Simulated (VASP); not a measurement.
## TePtS: single point with HSE06

TePtS, a slab with vacuum:

```
Pt S Te
1.0
     3.77339    0.03773    0.00000
    -1.85402    3.24898    0.00000
     0.00000    0.00000   30.10577
Pt S Te
1 1 1
Direct
  0.00082 0.00001 0.30152
  0.33632 0.66660 0.34150
  0.66286 0.33339 0.25381
```

This cell differs from its parent crystal: shear xy strain +2.0%.

```
Program             : VASP 6.6.1
Task                : single point
Functional          : HSE06
Potentials or basis : VASP PAW PBE potentials, release 64 (Pt, S, Te)
Cutoff              : 520 eV
k mesh              : 6 × 6 × 1
Occupations         : gaussian, width 0.01 eV
Spin                : no spin polarisation
```

The largest force is 0.353 eV/Å and the band gap on the k mesh is 1.40 eV (least direct gap 2.14 eV).

Forces on the atoms (eV/Å):
```
Pt  -0.003  0.000  0.040
S    0.003  0.000 -0.353
Te   0.001  0.000  0.313
```

Levels at points of the mesh, in eV from the valence-band top:
```
           k point  band 8  band 9  band 10  band 11  band 12  band 13  band 14  band 15
(0.00, 0.00, 0.00)   -2.19   -0.62    -0.15     0.00     3.51     3.54     4.43     5.18
(0.50, 0.00, 0.00)   -3.30   -2.83    -2.07    -1.70     2.71     3.17     4.80     6.45
(0.00, 0.50, 0.00)   -3.28   -2.79    -2.18    -1.65     2.73     3.13     4.74     6.37
(0.50, 0.50, 0.00)   -3.27   -2.75    -2.28    -1.59     2.77     3.08     4.67     6.29
```

Wall time 46 min on 2 MPI ranks on Intel(R) Xeon(R) Platinum 8488C (Sapphire Rapids), on a shared host, peak memory 0.76 GiB a rank.

Caveat: the cell differs from its parent crystal (shear xy strain +2.0%); the PAW data sets were made with another functional, which shifts forces and pressure a little; spin-orbit coupling is left out, which moves the levels of the heavy elements.
